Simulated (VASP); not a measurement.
# BaZrB3 (Pm-3m) in VASP: further runs

BaZrB3 is run at these levels: RPBE, PBE; tasks: relaxation of cell and atoms, single point.

Program: VASP 6.6.1. These are calculated values, not measurements. Logs are shortened: lines on timing, memory, paths and dates and some standing lists are left out, and cuts for length are marked.

### 1 The cell of the first run

Symmetry: Pm-3m, No. 221, cubic system. The conventional cell has a = 4.171 Å, b = 4.171 Å, c = 4.171 Å, α = 90.00°, β = 90.00°, γ = 90.00°. Zr (site symmetry m-3m) has 6 B at 2.09 Å within 2.8 Å. Ba (site symmetry m-3m) has 12 B at 2.95 Å and 8 Zr at 3.61 Å within 3.9 Å. B (site symmetry 4/mmm) has 2 Zr at 2.09 Å within 2.8 Å.

### 2 Relaxation of cell and atoms, RPBE

The input, INCAR:

```
PREC = Accurate
ENCUT = 500
EDIFF = 1E-7
ISMEAR = 1
SIGMA = 0.0911
LREAL = F
LASPH = T
NELM = 120
ALGO = Normal
ISIF = 3
LWAVE = F
LCHARG = F
GGA = RP
IBRION = 2
NSW = 60
EDIFFG = -0.01
GGA_COMPAT = F
NELMIN = 4
```

The input, KPOINTS:

```
Automatic mesh
0
Gamma
  4 4 4
```

The input, POSCAR:

```
BaZrB3
1.0
    4.1709690000      0.0000000000      0.0000000000
    0.0000000000      4.1709690000      0.0000000000
    0.0000000000      0.0000000000      4.1709690000
Zr Ba B
1 1 3
Direct
    0.0000000000      0.0000000000      0.0000000000
    0.5000000000      0.5000000000      0.5000000000
    0.5000000000      0.0000000000      0.0000000000
    0.0000000000      0.5000000000      0.0000000000
    0.0000000000      0.0000000000      0.5000000000
```

Potentials or basis: VASP PAW PBE potentials, release 64 (Zr_sv, Ba_sv, B).

The run is started by

```
cat potpaw_PBE.64/Zr_sv/POTCAR potpaw_PBE.64/Ba_sv/POTCAR potpaw_PBE.64/B/POTCAR > POTCAR
mpirun -np 1 vasp_std > vasp.out
```

OUTCAR:

```text
PREC = Accurate
   ENCUT = 500
   EDIFF = 1E-7
   ISMEAR = 1
   LREAL = F
   LASPH = T
   NELM = 120
   ISIF = 3
   GGA = RP
   IBRION = 2
   NSW = 60
   EDIFFG = -0.01
   NELMIN = 4

 ion  position               nearest neighbor table
   1  0.000  0.000  0.000-   3 2.09   4 2.09   5 2.09   5 2.09   4 2.09   3 2.09   2 3.61   2 3.61
                             2 3.61   2 3.61   2 3.61   2 3.61   2 3.61   2 3.61
   2  0.500  0.500  0.500-   3 2.95   4 2.95   5 2.95   3 2.95   4 2.95   3 2.95   5 2.95   3 2.95
                             4 2.95   5 2.95   4 2.95   5 2.95   1 3.61   1 3.61   1 3.61   1 3.61
   3  0.500  0.000  0.000-   1 2.09   1 2.09   2 2.95   2 2.95   2 2.95   2 2.95
   4  0.000  0.500  0.000-   1 2.09   1 2.09   2 2.95   2 2.95   2 2.95   2 2.95
   5  0.000  0.000  0.500-   1 2.09   1 2.09   2 2.95   2 2.95   2 2.95   2 2.95

  LATTYP: Found a simple cubic cell.
 ALAT       =     4.1709690000

  Lattice vectors:

 A1 = (   4.1709690000,   0.0000000000,   0.0000000000)
 A2 = (   0.0000000000,   4.1709690000,   0.0000000000)
 A3 = (   0.0000000000,   0.0000000000,   4.1709690000)

Analysis of symmetry for initial positions (statically):
=====================================================================
 Subroutine PRICEL returns:
 Original cell was already a primitive cell.

 Routine SETGRP: Setting up the symmetry group for a
 simple cubic supercell.

 Subroutine GETGRP returns: Found 48 space group operations
 (whereof 48 operations were pure point group operations)
 out of a pool of 48 trial point group operations.

The static configuration has the point symmetry O_h .

Analysis of symmetry for dynamics (positions and initial velocities):
=====================================================================
 Subroutine PRICEL returns:
 Original cell was already a primitive cell.

 Routine SETGRP: Setting up the symmetry group for a
 simple cubic supercell.

 Subroutine GETGRP returns: Found 48 space group operations
 (whereof 48 operations were pure point group operations)
 out of a pool of 48 trial point group operations.

The dynamic configuration has the point symmetry O_h .

 Subroutine INISYM returns: Found 48 space group operations
 (whereof 48 operations are pure point group operations),
 and found     1 'primitive' translations

----------------------------------------------------------------------------------------

                                     Primitive cell

  volume of cell :      72.5623

  direct lattice vectors                    reciprocal lattice vectors
     4.170969000  0.000000000  0.000000000     0.239752441  0.000000000  0.000000000
     0.000000000  4.170969000  0.000000000     0.000000000  0.239752441  0.000000000
     0.000000000  0.000000000  4.170969000     0.000000000  0.000000000  0.239752441

  length of vectors
[... 53 lines left out ...]
  0.500000  0.500000  0.250000      6.000000
  0.500000  0.500000  0.500000      1.000000
   k-points           NKPTS =     10   k-points in BZ     NKDIM =     10   number of bands    NBANDS=     19
   number of dos      NEDOS =    301   number of ions     NIONS =      5
   total plane-waves  NPLWV =  27000
   dimension x,y,z NGX =    30 NGY =   30 NGZ =   30
   dimension x,y,z NGXF=    60 NGYF=   60 NGZF=   60
   ions per type =               1   1   3
   NGX,Y,Z   is equivalent  to a cutoff of  11.96, 11.96, 11.96 a.u.
   NGXF,Y,Z  is equivalent  to a cutoff of  23.91, 23.91, 23.91 a.u.
 SYSTEM =  unknown system
   PREC   = accura    normal or accurate (medium, high low for compatibility)
   ISTART =      0    job   : 0-new  1-cont  2-samecut
   ICHARG =      2    charge: 1-file 2-atom 10-const
   ISPIN  =      1    spin polarized calculation?
   LNONCOLLINEAR =      F non collinear calculations
   LSORBIT =      F    spin-orbit coupling
   LASPH  =      T    aspherical Exc in radial PAW
   ENCUT  =  500.0 eV  36.75 Ry    6.06 a.u.   7.60  7.60  7.60*2*pi/ulx,y,z
   NELM   =    120;   NELMIN=  4; NELMDL= -5     # of ELM steps
   EDIFF  = 0.1E-06   stopping-criterion for ELM
   LREAL  =      F    real-space projection
   EDIFFG = -.1E-01   stopping-criterion for IOM
   NSW    =     60    number of steps for IOM
   IBRION =      2    ionic relax: 0-MD 1-quasi-New 2-CG
   NFREE  =      1    steps in history (QN), initial steepest desc. (CG)
   ISIF   =      3    stress and relaxation
   ISYM   =      2    0-nonsym 1-usesym 2-fastsym
   POTIM  = 0.5000    time-step for ionic-motion
   TEBEG  =    0.0;   TEEND  =   0.0 temperature during run
   PSTRESS=    0.0 pullay stress
   NELECT =      31.0000    total number of electrons
   NUPDOWN=      -1.0000    fix difference up-down
   EMIN   =  10.00;   EMAX   =-10.00  energy-range for DOS
   EFERMI =   0.00;   METHOD = LEGACY
   ISMEAR =     1;   SIGMA  =   0.09  broadening in eV -4-tet -1-fermi 0-gaus
   EFERMI_NEDOS =   21; number of points for ismear=-14 and -15
   IALGO  =     38    algorithm
   IMIX   =      4    mixing-type and parameters
     AMIX     =   0.40;   BMIX     =  1.00
     AMIX_MAG =   1.60;   BMIX_MAG =  1.00
  volume/ion in A,a.u.               =      14.51        97.93
  Fermi-wavevector in a.u.,A,eV,Ry     =   1.232987  2.330007 20.684345  1.520256
  Thomas-Fermi vector in A             =   2.367735
   LORBIT       =      0    0 simple, 1 ext, 2 COOP (PROOUT), +10 PAW based schemes
   GGA     = RP    functional components
   LHFCALC =     F    Hartree Fock is set to
   AEXX    =    0.0000 exact exchange contribution
   IVDW    =     0    specifies the selected vdW correction
   LEPSILON=     F    determine dielectric tensor
   LRPA    =     F    only Hartree local field effects (RPA)
 conjugate gradient relaxation of ions
 non-spin polarized calculation
 Methfessel and Paxton  Order N= 1 SIGMA  =   0.09
  energy-cutoff  :      500.00
  volume of cell :       72.56
 maximum number of plane-waves:      1856
   NGX = 15   NGY = 15   NGZ = 15

--------------------------------------- Ionic step        1  -------------------------------------------

 number of electron      31.0000002 magnetization

 Free energy of the ion-electron system (eV)
  ---------------------------------------------------
  ext. energy  EPLUGINS =         0.00000000
  ---------------------------------------------------
  free energy    TOTEN  =       -21.31506156 eV

  energy without entropy =      -21.31261641  energy(sigma->0) =      -21.31424651

 E-fermi :   5.4577     XC(G=0): -11.0327

 val. band max:        5.4527786454   @ k =   0.2500   0.0000   0.0000
 cond. band min:       5.5632585090   @ k =   0.2500   0.2500   0.0000
 fundamental gap:      0.1104798635
 Fermi energy:         5.4577342294
[... 561 lines left out ...]
--------------------------------------- Ionic step        4  -------------------------------------------

 number of electron      31.0000007 magnetization

 Free energy of the ion-electron system (eV)
  ---------------------------------------------------
  ext. energy  EPLUGINS =         0.00000000
  ---------------------------------------------------
  free energy    TOTEN  =       -24.33133864 eV

  energy without entropy =      -24.33666889  energy(sigma->0) =      -24.33311539

 E-fermi :   2.8834     XC(G=0):  -9.4005

 val. band max:        2.8137918067   @ k =   0.2500   0.0000   0.0000
 cond. band min:       2.9063692086   @ k =   0.5000   0.0000   0.0000
 fundamental gap:      0.0925774019
 Fermi energy:         2.8834086245
[... 250 lines left out ...]
  FREE ENERGIE OF THE ION-ELECTRON SYSTEM (eV)
  ---------------------------------------------------
  free  energy   TOTEN  =       -24.3313386355 eV

  energy  without entropy=      -24.3366688904  energy(sigma->0) =      -24.33311539

 reached required accuracy - stopping structural energy minimisation
```

CONTCAR:

```text
BaZrB3
   1.00000000000000
     4.7185456363841212   -0.0000000000000000    0.0000000000000000
     0.0000000000000000    4.7185456363841212   -0.0000000000000000
     0.0000000000000000   -0.0000000000000000    4.7185456363841212
  Zr              Ba              B
     1     1     3
Direct
     0.0000000000000000    0.0000000000000000    0.0000000000000000
     0.5000000000000000    0.5000000000000000    0.5000000000000000
     0.5000000000000000    0.0000000000000000    0.0000000000000000
     0.0000000000000000    0.5000000000000000    0.0000000000000000
     0.0000000000000000    0.0000000000000000    0.5000000000000000

  0.00000000E+00  0.00000000E+00  0.00000000E+00
  0.00000000E+00  0.00000000E+00  0.00000000E+00
  0.00000000E+00  0.00000000E+00  0.00000000E+00
  0.00000000E+00  0.00000000E+00  0.00000000E+00
  0.00000000E+00  0.00000000E+00  0.00000000E+00
```

Run time: 97 s. Hardware: 1 thread of Intel Xeon 8481C, shared host; peak memory 0.18 GiB.

Results:

| Quantity | Value |
| --- | --- |
| Free energy | -24.3313 eV |
| Relaxed volume | 21.01 Å³/atom |
| Relaxed cell | a = 4.719 Å, b = 4.719 Å, c = 4.719 Å, α = 90.00°, β = 90.00°, γ = 90.00° |
| Space group after relaxing (to 0.1 Å) | Pm-3m (No. 221) |
| Energy gained by relaxing | 603.3 meV/atom |
| Ionic steps | 4 |
| Pressure after relaxing | -0.1 GPa |
| Band gap on the k mesh | zero (an odd number of electrons rules out a gap without spin polarisation) |

The path:
```csv
step,energy change (eV),largest force (eV/Å),pressure (GPa),volume (Å³)
1,0.0000,0.0000,39.86,72.56
2,-2.7740,0.0000,-5.75,117.47
3,-3.0131,0.0000,0.79,103.62
4,-3.0163,0.0000,-0.06,105.06
```

Final structure:
```xyz
5
Lattice="4.7185 0.0000 0.0000 0.0000 4.7185 0.0000 0.0000 0.0000 4.7185" Properties=species:S:1:pos:R:3 pbc="T T T"
Zr    0.0000    0.0000    0.0000
Ba    2.3593    2.3593    2.3593
B     2.3593    0.0000    0.0000
B     0.0000    2.3593    0.0000
B     0.0000    0.0000    2.3593
```

Caveat: the k points lie up to 0.33 Å⁻¹ apart in the final cell, too coarse for converged energies and pressures of a metal; the volume moved by over 15 % at a fixed basis, so the end points are rough; the PAW data sets were made with another functional, which shifts forces and pressure a little; spin-orbit coupling is left out, which moves the levels of the heavy elements; an odd number of electrons without spin polarisation forces a metal; a magnetic or distorted state may lie lower.

### 3 Single point, PBE

This run uses another cell than the first one, of 20.31 Å³/atom.

The input, INCAR:

```
SYSTEM = BaZrB3
ALGO = Normal ; EDIFF = 1E-6
ENCUT = 500 ; GGA = PE
GGA_COMPAT = .FALSE. ; ISIF = 2
ISMEAR = 1 ; LASPH = .TRUE.
LCHARG = .FALSE. ; LREAL = .FALSE.
LWAVE = .FALSE. ; NBANDS = 24
NELM = 120 ; PREC = Accurate
SIGMA = 0.0911
```

The input, KPOINTS:

```
k-points
0
G
  4 4 4
  0 0 0
```

Edit POSCAR of step 2 so:

```diff
@@ -2,5 +2,5 @@
 1.0
-    4.1709690000      0.0000000000      0.0000000000
-    0.0000000000      4.1709690000      0.0000000000
-    0.0000000000      0.0000000000      4.1709690000
+    4.6652309595      0.0000000000      0.0000000000
+    0.0000000000      4.6652309595      0.0000000000
+    0.0000000000      0.0000000000      4.6652309595
 Zr Ba B
```

Potentials or basis: VASP PAW PBE potentials, release 64 (Zr_sv, Ba_sv, B).

The run is started by

```
cat potpaw_PBE.64/Zr_sv/POTCAR potpaw_PBE.64/Ba_sv/POTCAR potpaw_PBE.64/B/POTCAR > POTCAR
mpirun -np 1 vasp_std > vasp.out
```

It took 26 s on 1 thread of AMD EPYC (Zen 3), shared host; peak memory 0.19 GiB.

It converged, with:

- Free energy: -25.7544 eV
- Pressure: 0.3 GPa
- Band gap on the k mesh: zero (an odd number of electrons rules out a gap without spin polarisation)

Levels at points of the mesh, in eV from the Fermi level:
| k point | band 12 | band 13 | band 14 | band 15 | band 16 | band 17 | band 18 | band 19 | band 20 | band 21 |
| --- | --- | --- | --- | --- | --- | --- | --- | --- | --- | --- |
| (0.00, 0.00, 0.00) | 0.16 | 0.16 | 0.16 | 2.09 | 2.09 | 2.09 | 2.15 | 2.15 | 2.15 | 3.66 |
| (0.50, 0.00, 0.00) | -1.18 | -0.17 | -0.17 | 0.01 | 0.01 | 0.20 | 1.21 | 2.55 | 3.16 | 3.16 |
| (0.50, 0.50, 0.00) | -2.39 | -1.47 | -0.94 | -0.69 | -0.69 | 1.70 | 1.70 | 1.87 | 3.53 | 4.75 |
| (0.50, 0.50, 0.50) | -2.00 | -1.35 | -1.35 | -1.35 | -0.91 | -0.91 | 3.97 | 3.97 | 3.97 | 6.29 |

Caveat: spin-orbit coupling is left out, which moves the levels of the heavy elements; an odd number of electrons without spin polarisation forces a metal; a magnetic or distorted state may lie lower.

The gap in the log of VASP goes by the Fermi energy; the results here count the filled bands.